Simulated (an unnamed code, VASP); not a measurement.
**Two plane-wave programs on Al7RuO12**

The input INCAR:

```
PREC = Accurate
ENCUT = 600
EDIFF = 1E-6
ISMEAR = 0
SIGMA = 0.05
LREAL = False
LASPH = True
NELM = 200
ALGO = Normal
ISIF = 2
LWAVE = False
LCHARG = False
LMAXMIX = 4
LDAU = True
LDAUTYPE = 2
LDAUL = 2 -1 -1
LDAUU = 2 0 0
LDAUJ = 0 0 0
LDAUPRINT = 1
GGA = PS
NBANDS = 70
GGA_COMPAT = False
```

KPOINTS

```
Automatic mesh
0
Gamma
  2 4 4
```

File POSCAR:

```
Al7RuO12
1.0
    4.7540000000      2.7447232000      8.6600000000
   -2.3770000000      1.3723616000      4.3300000000
    0.0000000000     -2.7447232000      4.3300000000
Ru Al O
1 7 12
Direct
    0.4252140987      0.8492392262      0.8492424577
    0.9256568561      0.8557826431      0.8537809977
    0.3206325111      0.6530511648      0.6449352492
    0.8275697203      0.6459652155      0.6512015144
    0.0711649829      0.1561998306      0.1512102757
    0.5770710753      0.1446255548      0.1523302489
    0.1713567140      0.3568681638      0.3548277830
    0.6804859147      0.3489253072      0.3501999028
    0.0281470804      0.4462603908      0.7516703071
    0.5318550141      0.4242881978      0.7547882599
    0.3746523077      0.0625388501      0.4228429067
    0.8766569157      0.0579700025      0.4468775830
    0.2111072669      0.7573864215      0.0625528265
    0.7232931927      0.7488588418      0.0582431781
    0.4758481956      0.5304267126      0.2781202217
    0.9697275230      0.5612888512      0.2524321405
    0.1235259745      0.9495555410      0.5548029581
    0.6409035240      0.9396133682      0.5394129749
    0.2660021102      0.2769427241      0.9490968462
    0.7803493945      0.2530284180      0.9409161933
```

Input for the unnamed code:

```yaml
crystal:
  lattice:
    - [4.754, 2.7447232, 8.66]
    - [-2.377, 1.3723616, 4.33]
    - [0.0, -2.7447232, 4.33]
  atoms:
    - { symbol: Ru, position: [0.4252140987, 0.8492392262, 0.8492424577] }
    - { symbol: Al, position: [0.9256568561, 0.8557826431, 0.8537809977] }
    - { symbol: Al, position: [0.3206325111, 0.6530511648, 0.6449352492] }
    - { symbol: Al, position: [0.8275697203, 0.6459652155, 0.6512015144] }
    - { symbol: Al, position: [0.0711649829, 0.1561998306, 0.1512102757] }
    - { symbol: Al, position: [0.5770710753, 0.1446255548, 0.1523302489] }
    - { symbol: Al, position: [0.171356714, 0.3568681638, 0.354827783] }
    - { symbol: Al, position: [0.6804859147, 0.3489253072, 0.3501999028] }
    - { symbol: O, position: [0.0281470804, 0.4462603908, 0.7516703071] }
    - { symbol: O, position: [0.5318550141, 0.4242881978, 0.7547882599] }
    - { symbol: O, position: [0.3746523077, 0.0625388501, 0.4228429067] }
    - { symbol: O, position: [0.8766569157, 0.0579700025, 0.446877583] }
    - { symbol: O, position: [0.2111072669, 0.7573864215, 0.0625528265] }
    - { symbol: O, position: [0.7232931927, 0.7488588418, 0.0582431781] }
    - { symbol: O, position: [0.4758481956, 0.5304267126, 0.2781202217] }
    - { symbol: O, position: [0.969727523, 0.5612888512, 0.2524321405] }
    - { symbol: O, position: [0.1235259745, 0.949555541, 0.5548029581] }
    - { symbol: O, position: [0.640903524, 0.9396133682, 0.5394129749] }
    - { symbol: O, position: [0.2660021102, 0.2769427241, 0.9490968462] }
    - { symbol: O, position: [0.7803493945, 0.253028418, 0.9409161933] }
basis:
  ecutwfc: 420
  ecutrho_ratio: 4
kpoints:
  mp_grid: { grid: [2, 4, 4] }
hamiltonian:
  xc: pbesol
  hubbard: { sites: [{ site: 0, l: d, u_eff: 2.0 }] }
scf:
  occupations: { method: gaussian, width: 0.05 }
  lower_state_search: "off"
  max_iter: 150
output:
  forces: true
  stress: true
  eigenvalues: true
  populations: true
  hubbard: { sites: [{ site: 0, l: d }] }
```

Alike in both runs: task single point; functional PBEsol; k mesh 2 × 4 × 4; occupations gaussian, width 0.05 eV; no spin polarisation; Hubbard terms Ru d U = 2.0 eV.

```csv
,VASP,unnamed code
version,VASP 6.6.1,unnamed code
potentials or method,"VASP PAW PBE potentials, release 64 (Ru_pv, Al, O)","scalar-relativistic, plane waves, PAW"
plane-wave cutoff (eV),600,420
valence electrons in the cell,107,109
```

|  | VASP | unnamed code | unnamed code less VASP |
| --- | --- | --- | --- |
| gap on the k mesh at the Fermi level (eV) | none | none | - |
| pressure (GPa) | 11.1 | 11.2 | +0.09 |
| traceless stress, the component that is largest in VASP (GPa) | -1.45 | -1.37 | +0.074 |
| rms of the force components (eV/Å) | 0.073 | 0.082 | +0.0090 |

VASP's potentials were made for PBE, not for PBEsol. The programs project onto different local orbitals, so the same U acts differently, and such runs can settle in different states. Atom by atom the forces differ by 0.018 eV/Å (rms over components). A gap of «none» marks a metal or a gap that the smearing closes. VASP's potentials hold 107 valence electrons a cell and the unnamed code's 109, so a difference there can come from the potentials and not from the codes. The unnamed code's warnings: filled band counts differ across k points.

The k mesh is coarse, so the values compare programs but aren't converged.

Cost of the runs:

|  | unnamed code | VASP |
| --- | --- | --- |
| wall time | 7 s | not given |
| run on | 8 threads | 1 core |
| processor | Intel Xeon Platinum 8488C (Sapphire Rapids) | Intel Xeon 8259CL |
| launch command | `dft run input.yaml --threads 8 --pin off --max-ram 16384MiB --backend cpu --events-out ev --progress --plain --runs-dir out` | `mpirun -np 1 vasp_std > vasp.out` |

Each time is that of a single run on a shared host, so it is rough. A time includes anything else that the run computed. The unnamed code was a development build.
